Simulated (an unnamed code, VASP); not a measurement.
InSb in VASP and in the unnamed code

Contents of POSCAR:

```
InSb
1.0
    0.0000000000      3.2391000000      3.3038820000
    3.2391000000      0.0000000000      3.3038820000
    3.2391000000      3.2391000000      0.0000000000
In Sb
1 1
Direct
    0.0000000000      0.0000000000      0.0000000000
    0.7500000000      0.7500000000      0.7500000000
```

INCAR.step1

```
SYSTEM = InSb
  ALGO = Normal
  EDIFF = 1E-4
  ENCUT = 520
  GGA = PE
  ISMEAR = 0
  LASPH = .True.
  LCHARG = .False.
  LREAL = .False.
  LWAVE = .True.
  NBANDS = 16
  NELM = 60
  PREC = Accurate
  SIGMA = 0.03
```

Contents of INCAR.step2:

```
SYSTEM = InSb
  ALGO = Normal
  EDIFF = 1E-7
  ENCUT = 520
  ISIF = 2
  ISMEAR = 0
  ISTART = 1
  LASPH = .True.
  LCHARG = .False.
  LMIXTAU = .True.
  LREAL = .False.
  LWAVE = .False.
  METAGGA = R2SCAN
  NBANDS = 16
  NELM = 60
  PREC = Accurate
  SIGMA = 0.03
```

The input KPOINTS:

```
k-points
0
Gamma
  10 10 10
  0 0 0
```

Input for the unnamed code:

```yaml
crystal:
  lattice:
    - [0.0, 3.2391, 3.303882]
    - [3.2391, 0.0, 3.303882]
    - [3.2391, 3.2391, 0.0]
  atoms:
    - { symbol: In, position: [0.0, 0.0, 0.0] }
    - { symbol: Sb, position: [0.75, 0.75, 0.75] }
basis:
  ecutwfc: 500
kpoints:
  mp_grid: { grid: [10, 10, 10] }
hamiltonian:
  xc: r2scan
scf:
  occupations: { method: gaussian, width: 0.03 }
output:
  forces: true
  stress: true
  eigenvalues: true
```

Change from the starting cell: strain +0.0200 x Voigt [0, 0, 1, 0, 0, 0], atoms carried along.

Alike in both runs: task single point; functional r2SCAN; k mesh 10 × 10 × 10; occupations gaussian, width 0.03 eV; no spin polarisation.

```csv
,VASP,unnamed code
version,VASP 6.6.1,unnamed code
potentials or method,"VASP PAW PBE potentials, release 64 (In_d, Sb)","scalar-relativistic, plane waves, PAW"
plane-wave cutoff (eV),520,500
valence electrons in the cell,18,28
```

```tsv
	VASP	unnamed code	unnamed code less VASP
gap on the k mesh at the Fermi level (eV)	0.08	0.08	+0.002
least direct gap on the mesh (eV)	0.08	0.08	+0.002
pressure (GPa)	0.7	0.7	-0.01
traceless stress, the component that is largest in VASP (GPa)	-0.42	-0.42	0.000
```

VASP's potentials were made for PBE, not for r2SCAN. VASP's potentials hold 18 valence electrons a cell and the unnamed code's 28, so a difference there can come from the potentials and not from the codes.

Spin-orbit coupling is off throughout.

Time and hardware:

|  | VASP | unnamed code |
| --- | --- | --- |
| wall time | not given | 32 s |
| run on | 1 core | 1 thread |
| processor | AMD EPYC 9R14 (Zen 4) | Arm Neoverse V1 |
| launch command | `mpirun -np 1 vasp_std > vasp.out` | `dft run input.yaml --threads 1 --pin off --max-ram 2560MiB --backend cpu --events-out ev --progress --plain --runs-dir out` |

Each time is that of a single run on a shared host, so it is rough. A run may also have computed things that aren't shown. The unnamed code was a development build.
